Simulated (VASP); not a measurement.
The system is TaC.

```xyz
2
Lattice="0.0000 2.2339 2.2339 2.2339 0.0000 2.2339 2.2339 2.2339 0.0000" Properties=species:S:1:pos:R:3 pbc="T T T"
Ta    0.0000    0.0000    0.0000
C     2.2339    2.2339    2.2339
```

| Property | Result |
| --- | --- |
| Program | VASP 6.6.1 |
| Task | relaxation of cell and atoms |
| Functional | PBEsol |
| Potentials or basis | VASP PAW PBE potentials, release 64 (Ta_pv, C) |
| Cutoff | 600 eV |
| k mesh | 16 × 16 × 16 |
| Occupations | gaussian, width 0.1 eV |
| Spin | no spin polarisation |

At the start: pressure -5.6 GPa; volume 11.15 Å³/atom.

Task: Where does the relaxation end?

Result: Over 4 steps the energy falls by 3.3 meV/atom and the volume is 10.96 Å³/atom (-1.7 %); space group Fm-3m (No. 225, to 0.1 Å) before and after.

Step by step:
| step | energy change (eV) | largest force (eV/Å) | pressure (GPa) | volume (Å³) |
| --- | --- | --- | --- | --- |
| 1 | 0.0000 | 0.0000 | -5.58 | 22.30 |
| 2 | 0.0322 | 0.0000 | 15.00 | 21.07 |
| 3 | -0.0066 | 0.0000 | -0.08 | 21.93 |
| 4 | -0.0066 | 0.0000 | 0.03 | 21.92 |

Final structure:
```cif
data_structure
_symmetry_space_group_name_H-M 'P 1'
_symmetry_Int_Tables_number 1
_cell_length_a 3.1415
_cell_length_b 3.1415
_cell_length_c 3.1415
_cell_angle_alpha 60.000
_cell_angle_beta 60.000
_cell_angle_gamma 60.000
_cell_volume 21.92
loop_
_atom_site_label
_atom_site_type_symbol
_atom_site_fract_x
_atom_site_fract_y
_atom_site_fract_z
_atom_site_occupancy
Ta1 Ta 0.00000 0.00000 0.00000 1
C1 C 0.50000 0.50000 0.50000 1
```

Caveat: the PAW data sets were made with another functional, which shifts forces and pressure a little; an odd number of electrons without spin polarisation forces a metal; a magnetic or distorted state may lie lower.

The PBEsol cell relaxation behind this (2 atoms in its input) needed 54 s of wall time on one MPI rank of AMD EPYC 9R45 (Zen 5). Command: `mpirun -np 1 vasp_std > vasp.out`. The host was shared with other jobs, which can slow a run.
